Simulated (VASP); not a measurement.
AlGaBi2:

```
CELL_PARAMETERS angstrom
4.51305 0.00000 0.00000
0.00000 4.51305 0.00000
0.00000 0.00000 6.33535
ATOMIC_POSITIONS crystal
Al 0.00000 0.00000 0.00000
Bi 0.00000 0.50000 0.25042
Bi 0.50000 0.00000 0.74958
Ga 0.50000 0.50000 0.50000
```

Base run:

| Item | Value |
| --- | --- |
| Program | VASP 6.6.1 |
| Functional | PBE |
| Potentials or basis | VASP PAW PBE potentials, release 64 (Al, Bi_d, Ga_d) |
| Cutoff | 500 eV |
| k mesh | 4 × 4 × 4, shifted |
| Occupations | fermi-dirac, width 0.02 eV |
| Spin | no spin polarisation |

Its results: band gap on the k mesh 0.41 eV (least direct gap 0.65 eV); pressure 1.6 GPa; largest force 0.050 eV/Å.

**Question.** The run is repeated on the same cell with these changes: k mesh from 4 × 4 × 4, shifted to 4 × 4 × 4, through Γ. What comes out?

**Answer.** Band gap on the k mesh zero (bands 23 and 24 overlap by 0.29 eV); pressure 1.7 GPa; largest force 0.074 eV/Å.

Caveats: spin-orbit coupling is left out, which moves the levels of the heavy elements; a shifted mesh leaves out Γ, where band edges can lie (at least some runs).

A k mesh can miss the band edges.

Of two timed runs behind this (PBE single point; inputs of 4 atoms), the shorter needed 32 s of wall time and the longer 47 s, on one MPI rank of AMD EPYC (Zen 4) or Intel Xeon 8481C. Launch command: `mpirun -np 1 vasp_std > vasp.out`. The hosts were shared, so the times are rough.
